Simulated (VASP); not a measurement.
Ni: single point with PBE

Crystal: Ni.

```
Ni
1.0
     0.00000    1.65694    1.65694
     1.65694    0.00000    1.65694
     1.65694    1.65694    0.00000
Ni
1
Direct
  0.00000 0.00000 0.00000
```

This cell differs from its parent crystal: volume scaled by 0.84.

```
Program             : VASP 6.6.1
Task                : single point
Functional          : PBE
Potentials or basis : VASP PAW PBE potentials, release 64 (Ni)
Cutoff              : 520 eV
k mesh              : 21 × 21 × 21
Occupations         : fermi-dirac, width 0.05 eV
Spin                : no spin polarisation
```

```yaml
Pressure: 53.2 GPa
Band_gap_on_the_k_mesh: zero (band 5 reaches 12.23 eV, above the bottom of band 6 at 10.97 eV)
```

Levels at points of the mesh, in eV from the Fermi level:
```csv
k point,band 2,band 3,band 4,band 5,band 6,band 7,band 8,band 9
"(0.00, 0.00, 0.00)",-2.42,-2.42,-2.42,-0.98,-0.98,25.30,30.65,30.65
```

Run time: 63 s on 1 thread of AMD EPYC 7R43 64-Core Processor (Zen 3), with other jobs on the host, peak memory 0.1 GiB.

Caveat: the run has no spin polarisation. Spin polarisation is off, so any magnetic state and its effect on volume and gap are missing.
